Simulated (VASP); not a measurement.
Write the native input for VASP 6.6.1 that does the following.

```yaml
Task: single point
Functional: PBEsol
Potentials_or_basis: VASP PAW PBE potentials, release 64 (Ra_sv, Cl)
Cutoff: 500 eV
k_mesh: 4 × 4 × 4
Occupations: gaussian, width 0.05 eV
Spin: no spin polarisation
Dipole_correction: no
Further_INCAR_settings: ALGO = Normal; EDIFF = 1e-06; NBANDS = 19
```

The structure of RaCl2 lies in POSCAR:

```
RaCl2
1.0
    0.0000000000      3.8859127796      3.8859127796
    3.8859127796      0.0000000000      3.8859127796
    3.8859127796      3.8859127796      0.0000000000
Ra Cl
1 2
Direct
    0.0000000000      0.0000000000      0.0000000000
    0.2500000000      0.2500000000      0.2500000000
    0.7500000000      0.7500000000      0.7500000000
```

These files were run (other wordings do the same):

INCAR

```
ALGO = Normal ; EDIFF = 1E-6
ENCUT = 500 ; GGA = PS
GGA_COMPAT = False ; ISIF = 2
ISMEAR = 0 ; LASPH = True
LCHARG = True ; LELF = True
LREAL = False ; LVHAR = True
LWAVE = False ; NBANDS = 19
NELM = 120 ; PREC = Accurate
SIGMA = 0.05
```

KPOINTS

```
k-points
0
Gamma
  4 4 4
```

Potentials or basis: VASP PAW PBE potentials, release 64 (Ra_sv, Cl).

Run with:

```console
$ cat potpaw_PBE.64/Ra_sv/POTCAR potpaw_PBE.64/Cl/POTCAR > POTCAR
$ mpirun -np 1 vasp_std > vasp.out
```

It gave:

| Property | Result |
| --- | --- |
| Pressure | -3.2 GPa |
| Band gap on the k mesh | 4.69 eV (least direct gap 4.77 eV) |

Caveat: the cell stands under tension; the PAW data sets were made with another functional, which shifts forces and pressure a little; spin-orbit coupling is left out, which moves the levels of the heavy elements.

It took 54 s on 1 thread of Intel Xeon 8259CL, with other jobs on the host, peak memory 0.24 GiB.
